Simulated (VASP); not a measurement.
Write the native input for VASP 6.6.1 that does the following.

* Task: single point
* Functional: PBE
* Potentials or basis: VASP PAW PBE potentials, release 64 (Si, Se)
* Cutoff: 500 eV
* k mesh: 4 × 4 × 3
* Occupations: gaussian, width 0.2 eV
* Spin: no spin polarisation
* Dipole correction: no
* Further INCAR settings: ALGO = Normal; EDIFF = 1e-06; NBANDS = 20

The structure of Si3Se2 lies in POSCAR:

```
Si3Se2
1.0
    2.6611748042     -3.3461187394      0.0000000000
    2.6611748042      3.3461187394      0.0000000000
    0.0000000000      0.0000000000      6.6616943850
Si Se
3 2
Direct
    0.0000000000      0.5000000000      0.9702854095
    0.5000000000      0.0000000000      0.9702854095
    0.0000000000      0.0000000000      0.1589386004
    0.0000000000      0.5000000000      0.6254926904
    0.5000000000      0.0000000000      0.6254926904
```

The cell was generated, and may not be a known phase.

One way to write it, as run:

INCAR

```
ALGO = Normal ; EDIFF = 1E-6
ENCUT = 500 ; GGA = PE
GGA_COMPAT = False ; ISIF = 2
ISMEAR = 0 ; LASPH = True
LCHARG = True ; LELF = True
LREAL = False ; LVHAR = True
LWAVE = False ; NBANDS = 20
NELM = 120 ; PREC = Accurate
SIGMA = 0.2
```

KPOINTS

```
k-points
0
Gamma
  4 4 3
```

Potentials or basis: VASP PAW PBE potentials, release 64 (Si, Se).

The run is started by

```console
$ cat potpaw_PBE.64/Si/POTCAR potpaw_PBE.64/Se/POTCAR > POTCAR
$ mpirun -np 1 vasp_std > vasp.out
```

Results of the run:

- Pressure: 0.3 GPa
- Largest force: 0.030 eV/Å
- Band gap on the k mesh: zero (bands 12 and 13 overlap by 1.81 eV)

Caveat: the k points lie up to 0.38 Å⁻¹ apart, too coarse for converged energies and pressures of a metal.

Wall time 42 s on 1 thread of Intel Xeon 8481C, on a shared host, peak memory 0.22 GiB.
